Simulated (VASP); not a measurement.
# CaPtCl6 (R-3) in VASP: relaxation of cell and atoms with PBE

Aim: the relaxation of cell and atoms of CaPtCl6 with PBE.

Program: VASP 6.6.1. These are calculated values, not measurements. Logs are shortened: lines on timing, memory, paths and dates and some standing lists are left out, and cuts for length are marked.

## 1. The cell of the first run

Symmetry: R-3, No. 148, trigonal system. Conventional cell: a = 6.370 Å, b = 6.370 Å, c = 17.474 Å, α = 90.00°, β = 90.00°, γ = 120.00°. Within 3.7 Å of Ca (site symmetry -3) lie 6 Cl at 2.81 Å. Pt (site symmetry -3) has 6 Cl at 2.35 Å within 3.1 Å. Cl (site symmetry 1) has 1 Pt at 2.35 Å and 1 Ca at 2.81 Å within 3.1 Å.

## 2. Relaxation of cell and atoms, PBE

Input file INCAR:

```
PREC     = Accurate       # precision mode
ENCUT    = 500            # plane-wave cutoff, eV
EDIFF    = 1E-7           # SCF threshold, eV
ISMEAR   = 0              # smearing method
SIGMA    = 0.02           # smearing width, eV
LREAL    = F              # projectors in reciprocal space
LASPH    = T              # aspherical terms in the spheres
NELM     = 120            # most SCF steps
ALGO     = Normal         # electronic algorithm
ISIF     = 3              # what is computed and relaxed
LWAVE    = F              # write WAVECAR
LCHARG   = F              # write CHGCAR
GGA      = PE             # functional
IBRION   = 2              # ionic algorithm
NSW      = 100            # ionic steps
EDIFFG   = -0.01          # ionic threshold
GGA_COMPAT= F            
NELMIN   = 4
```

Input file KPOINTS:

```
regular mesh
0
Gamma
  6 6 6
```

Input file POSCAR:

```
CaPtCl6
1.0
    3.1849539942      1.8388340459      5.8245280583
   -3.1849539942      1.8388340459      5.8245280583
    0.0000000000     -3.6776680918      5.8245280583
Ca Pt Cl
1 1 6
Direct
    0.5000000000      0.5000000000      0.5000000000
    0.0000000000      0.0000000000      0.0000000000
    0.0551264226      0.3898404013      0.7877923183
    0.9448735774      0.6101595987      0.2122076817
    0.3898404013      0.7877923183      0.0551264226
    0.6101595987      0.2122076817      0.9448735774
    0.2122076817      0.9448735774      0.6101595987
    0.7877923183      0.0551264226      0.3898404013
```

Potentials or basis: VASP PAW PBE potentials, release 64 (Ca_sv, Pt, Cl).

Command:

```sh
$ cat potpaw_PBE.64/Ca_sv/POTCAR potpaw_PBE.64/Pt/POTCAR potpaw_PBE.64/Cl/POTCAR > POTCAR
$ mpirun -np 1 vasp_std > vasp.out
```

OUTCAR:

```text
PREC = Accurate
   ENCUT = 500
   EDIFF = 1E-7
   ISMEAR = 0
   LREAL = F
   LASPH = T
   NELM = 120
   ISIF = 3
   GGA = PE
   IBRION = 2
   NSW = 100
   EDIFFG = -0.01
   NELMIN = 4

 ion  position               nearest neighbor table
   1  0.500  0.500  0.500-   3 2.81   4 2.81   5 2.81   6 2.81   7 2.81   8 2.81
   2  0.000  0.000  0.000-   7 2.35   8 2.35   3 2.35   4 2.35   5 2.35   6 2.35
   3  0.055  0.390  0.788-   2 2.35   1 2.81
   4  0.945  0.610  0.212-   2 2.35   1 2.81
   5  0.390  0.788  0.055-   2 2.35   1 2.81
   6  0.610  0.212  0.945-   2 2.35   1 2.81
   7  0.212  0.945  0.610-   2 2.35   1 2.81
   8  0.788  0.055  0.390-   2 2.35   1 2.81

  LATTYP: Found a trigonal (rhomboedric) cell.
 ALAT       =     6.8884228743
 COS(alpha) =     0.5724403409

  Lattice vectors:

 A1 = (   3.1849539942,   1.8388340459,   5.8245280583)
 A2 = (  -3.1849539942,   1.8388340459,   5.8245280583)
 A3 = (   0.0000000000,  -3.6776680918,   5.8245280583)

Analysis of symmetry for initial positions (statically):
=====================================================================
 Subroutine PRICEL returns:
 Original cell was already a primitive cell.

 Routine SETGRP: Setting up the symmetry group for a
 trigonal (rhombohedral) supercell.

 Subroutine GETGRP returns: Found  6 space group operations
 (whereof  6 operations were pure point group operations)
 out of a pool of 12 trial point group operations.

The static configuration has the point symmetry S_6 .

Analysis of symmetry for dynamics (positions and initial velocities):
=====================================================================
 Subroutine PRICEL returns:
 Original cell was already a primitive cell.

 Routine SETGRP: Setting up the symmetry group for a
 trigonal (rhombohedral) supercell.

 Subroutine GETGRP returns: Found  6 space group operations
 (whereof  6 operations were pure point group operations)
 out of a pool of 12 trial point group operations.

The dynamic configuration has the point symmetry S_6 .

 Subroutine INISYM returns: Found  6 space group operations
 (whereof  6 operations are pure point group operations),
 and found     1 'primitive' translations

----------------------------------------------------------------------------------------
[... 110 lines left out ...]
   NFREE  =      1    steps in history (QN), initial steepest desc. (CG)
   ISIF   =      3    stress and relaxation
   ISYM   =      2    0-nonsym 1-usesym 2-fastsym
   POTIM  = 0.5000    time-step for ionic-motion
   TEBEG  =    0.0;   TEEND  =   0.0 temperature during run
   PSTRESS=    0.0 pullay stress
   NELECT =      62.0000    total number of electrons
   NUPDOWN=      -1.0000    fix difference up-down
   EMIN   =  10.00;   EMAX   =-10.00  energy-range for DOS
   EFERMI =   0.00;   METHOD = LEGACY
   ISMEAR =     0;   SIGMA  =   0.02  broadening in eV -4-tet -1-fermi 0-gaus
   EFERMI_NEDOS =   21; number of points for ismear=-14 and -15
   IALGO  =     38    algorithm
   IMIX   =      4    mixing-type and parameters
     AMIX     =   0.40;   BMIX     =  1.00
     AMIX_MAG =   1.60;   BMIX_MAG =  1.00
  volume/ion in A,a.u.               =      25.58       172.65
  Fermi-wavevector in a.u.,A,eV,Ry     =   1.099477  2.077710 16.447399  1.208850
  Thomas-Fermi vector in A             =   2.235872
   LORBIT       =      0    0 simple, 1 ext, 2 COOP (PROOUT), +10 PAW based schemes
   GGA     = PE    functional components
   LHFCALC =     F    Hartree Fock is set to
   AEXX    =    0.0000 exact exchange contribution
   IVDW    =     0    specifies the selected vdW correction
   LEPSILON=     F    determine dielectric tensor
   LRPA    =     F    only Hartree local field effects (RPA)
 conjugate gradient relaxation of ions
 non-spin polarized calculation
 Gauss-broadening in eV      SIGMA  =   0.02
  energy-cutoff  :      500.00
  volume of cell :      204.67
 maximum number of plane-waves:      5229
   NGX = 25   NGY = 25   NGZ = 25

--------------------------------------- Ionic step        1  -------------------------------------------

 number of electron      62.0000001 magnetization

 Free energy of the ion-electron system (eV)
  ---------------------------------------------------
  ext. energy  EPLUGINS =         0.00000000
  ---------------------------------------------------
  free energy    TOTEN  =       -28.02479054 eV

  energy without entropy =      -28.02479054  energy(sigma->0) =      -28.02479054

------------------------ aborting loop because EDIFF is reached ----------------------------------------

  FORCE on cell =-STRESS in cart. coord.  units (eV):
  Direction    XX          YY          ZZ          XY          YZ          ZX
  --------------------------------------------------------------------------------------
  -------------------------------------------------------------------------------------
  Total       -0.1706887     -0.1706887     -0.2540067     -0.0000072      0.0000000     -0.0000000
  in kB       -1.3361573     -1.3361573     -1.9883737     -0.0000566      0.0000000     -0.0000000
  external PRESSURE =      -1.5535628 kB  Pullay stress =       0.0000000 kB
[... 155 lines left out ...]
--------------------------------------- Ionic step        5  -------------------------------------------

 number of electron      61.9999999 magnetization

 Free energy of the ion-electron system (eV)
  ---------------------------------------------------
  ext. energy  EPLUGINS =         0.00000000
  ---------------------------------------------------
  free energy    TOTEN  =       -28.02587341 eV

  energy without entropy =      -28.02587341  energy(sigma->0) =      -28.02587341

 E-fermi :   1.0088     XC(G=0):  -8.5386

 val. band max:        0.8661009875   @ k =   0.5000  -0.0000   0.0000
 cond. band min:       2.5559162259   @ k =   0.5000   0.5000   0.0000
 fundamental gap:      1.6898152384
 Fermi energy:         1.0087654027

 k-point     1 :       0.0000    0.0000    0.0000
  band No.  band energies     occupation
      1     -38.7538      2.00000
      2     -19.7682      2.00000
      3     -19.7682      2.00000
      4     -19.7397      2.00000
      5     -13.7302      2.00000
      6     -12.8987      2.00000
[... 949 lines left out ...]
     36       6.5033      0.00000
     37       6.9855      0.00000

 [... further k-points ...]

------------------------ aborting loop because EDIFF is reached ----------------------------------------

  FORCE on cell =-STRESS in cart. coord.  units (eV):
  Direction    XX          YY          ZZ          XY          YZ          ZX
  --------------------------------------------------------------------------------------
  -------------------------------------------------------------------------------------
  Total       -0.0041357     -0.0041357      0.0112117     -0.0000075     -0.0000000      0.0000000
  in kB       -0.0323830     -0.0323830      0.0877902     -0.0000589     -0.0000000      0.0000000
  external PRESSURE =       0.0076747 kB  Pullay stress =       0.0000000 kB
[... 23 lines left out ...]
  FREE ENERGIE OF THE ION-ELECTRON SYSTEM (eV)
  ---------------------------------------------------
  free  energy   TOTEN  =       -28.0258734077 eV

  energy  without entropy=      -28.0258734077  energy(sigma->0) =      -28.02587341

 reached required accuracy - stopping structural energy minimisation
```

CONTCAR:

```text
CaPtCl6
   1.00000000000000
     3.1860952659453705    1.8394936098373689    5.8187481443980476
    -3.1860958291978738    1.8394926342554156    5.8187481443980476
     0.0000005632525033   -3.6789862440927843    5.8187481443980476
  Ca              Pt              Cl
     1     1     6
Direct
     0.5000000000000000    0.5000000000000000    0.5000000000000000
     0.0000000000000000    0.0000000000000000    0.0000000000000000
     0.0545242335710879    0.3894079313354797    0.7880502134516355
     0.9454757664289122    0.6105920686645202    0.2119497865483645
     0.3894079313354797    0.7880502134516355    0.0545242335710879
     0.6105920686645202    0.2119497865483645    0.9454757664289122
     0.2119497865483645    0.9454757664289122    0.6105920686645202
     0.7880502134516355    0.0545242335710879    0.3894079313354797

  0.00000000E+00  0.00000000E+00  0.00000000E+00
  0.00000000E+00  0.00000000E+00  0.00000000E+00
  0.00000000E+00  0.00000000E+00  0.00000000E+00
  0.00000000E+00  0.00000000E+00  0.00000000E+00
  0.00000000E+00  0.00000000E+00  0.00000000E+00
  0.00000000E+00  0.00000000E+00  0.00000000E+00
  0.00000000E+00  0.00000000E+00  0.00000000E+00
  0.00000000E+00  0.00000000E+00  0.00000000E+00
```

It took 27 min on 1 thread of Oxide Virtual Turin-like, shared host; peak memory 0.52 GiB.

What came out:

```
Free energy                           : -28.0259 eV
Relaxed volume                        : 25.58 Å³/atom
Relaxed cell                          : a = 6.884 Å, b = 6.884 Å, c = 6.884 Å, α = 55.14°, β = 55.14°, γ = 55.14°
Space group after relaxing (to 0.1 Å) : R-3 (No. 148)
Energy gained by relaxing             : 0.1 meV/atom
Ionic steps                           : 5
Pressure after relaxing               : 0.0 GPa
Largest force after relaxing          : 0.006 eV/Å
Band gap on the k mesh                : 1.69 eV (least direct gap 1.73 eV)
```

Forces on the atoms (eV/Å):
```
Ca   0.000  0.000  0.000
Pt   0.000  0.000  0.000
Cl  -0.006  0.002 -0.002
Cl   0.006 -0.002  0.002
Cl   0.004  0.004 -0.002
Cl  -0.004 -0.004  0.002
Cl  -0.001  0.006  0.002
Cl   0.001 -0.006 -0.002
```

Step by step:
| step | energy change (eV) | largest force (eV/Å) | pressure (GPa) | volume (Å³) |
| --- | --- | --- | --- | --- |
| 1 | 0.0000 | 0.0650 | -0.16 | 204.67 |
| 2 | -0.0007 | 0.0204 | 0.14 | 203.94 |
| 3 | -0.0007 | 0.0209 | 0.07 | 204.12 |
| 4 | -0.0009 | 0.0143 | 0.04 | 204.32 |
| 5 | -0.0011 | 0.0062 | 0.00 | 204.62 |

Final structure:
```yaml
crystal:
  lattice:
    - [3.18610, 1.83949, 5.81875]
    - [-3.18610, 1.83949, 5.81875]
    - [0.00000, -3.67899, 5.81875]
  atoms:
    - { symbol: Ca, position: [0.50000, 0.50000, 0.50000] }
    - { symbol: Pt, position: [0.00000, 0.00000, 0.00000] }
    - { symbol: Cl, position: [0.05452, 0.38941, 0.78805] }
    - { symbol: Cl, position: [0.94548, 0.61059, 0.21195] }
    - { symbol: Cl, position: [0.38941, 0.78805, 0.05452] }
    - { symbol: Cl, position: [0.61059, 0.21195, 0.94548] }
    - { symbol: Cl, position: [0.21195, 0.94548, 0.61059] }
    - { symbol: Cl, position: [0.78805, 0.05452, 0.38941] }
```

Caveat: spin-orbit coupling is left out, which moves the levels of the heavy elements. A k mesh can miss the band edges.
